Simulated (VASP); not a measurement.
PtSe2, 3 atoms in the cell. The structure is trigonal, space group P-3m1 (No. 164). The conventional cell has a = 3.677 Å, b = 3.677 Å, c = 6.371 Å, α = 90.00°, β = 90.00°, γ = 120.00°. Within 3.3 Å of Pt (site symmetry -3m) lie 6 Se at 2.50 Å. Se (site symmetry 3m) has 3 Pt at 2.50 Å and 3 Se at 3.38 Å within 3.4 Å.  This cell differs from its parent crystal: equal strain along all axes, cell held: -2.0 %.

```yaml
Program: VASP 6.6.1
Task: relaxation of the atoms
Functional: PBE
Potentials_or_basis: VASP PAW PBE potentials, release 64 (Pt, Se)
Cutoff: 520 eV
k_mesh: 12 × 12 × 4
Occupations: gaussian, width 0.02 eV
Spin: no spin polarisation
Dipole_correction: no
Further_INCAR_settings: ALGO = Normal; EDIFF = 1e-06; IBRION = 2; EDIFFG = -0.008; NSW = 60
```

Potentials or basis: VASP PAW PBE potentials, release 64 (Pt, Se).

The run is started by

```sh
$ cat potpaw_PBE.64/Pt/POTCAR potpaw_PBE.64/Se/POTCAR > POTCAR
$ mpirun -np 1 vasp_std > vasp.out
```

Hardware: 1 thread of Intel(R) Xeon(R) 6975P-C (Granite Rapids) (shared host).

Task: How long does it take, and how much memory?

Result: It took 80 s on 1 thread of Intel(R) Xeon(R) 6975P-C (Granite Rapids), with other jobs on the host, peak memory 0.24 GiB. Counts: scf iterations 28, k points 69, ion steps 4.
